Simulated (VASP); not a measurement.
**Ta: single point with r2SCAN**

System: Ta, a wire with vacuum.

```
Ta
1.0
    22.70911    0.00000    0.00000
     0.00000   22.70911    0.00000
     0.00000    0.00000    2.37728
Ta
4
Direct
  0.32299 0.81528 0.98185
  0.67904 0.18244 0.04583
  0.17226 0.32282 0.01909
  0.81951 0.69049 0.03218
```

- Program: VASP 6.6.1
- Task: single point
- Functional: r2SCAN
- Potentials or basis: VASP PAW PBE potentials, release 64 (Ta_pv)
- Cutoff: 520 eV
- k mesh: 1 × 1 × 7
- Occupations: fermi-dirac, width 0.1 eV
- Spin: no spin polarisation
- Dipole correction: no
- Further INCAR settings: ALGO = Normal; EDIFF = 1e-06; NBANDS = 30

The band gap on the k mesh is zero (bands 22 and 23 overlap by 2.42 eV).

Levels at points of the mesh, in eV from the Fermi level:
| k point | band 19 | band 20 | band 21 | band 22 | band 23 | band 24 | band 25 | band 26 |
| --- | --- | --- | --- | --- | --- | --- | --- | --- |
| (0.00, 0.00, 0.00) | -1.50 | -1.50 | -0.10 | -0.10 | -0.10 | -0.10 | -0.10 | -0.10 |

Wall time 18 min on 1 thread of Intel(R) Xeon(R) Platinum 8259CL CPU @ 2.50GHz (Skylake/Cascade Lake) (shared host), peak memory 1.2 GiB.

Caveat: the k points lie up to 0.38 Å⁻¹ apart, too coarse for converged energies and pressures of a metal; spin-orbit coupling is left out, which moves the levels of the heavy elements.
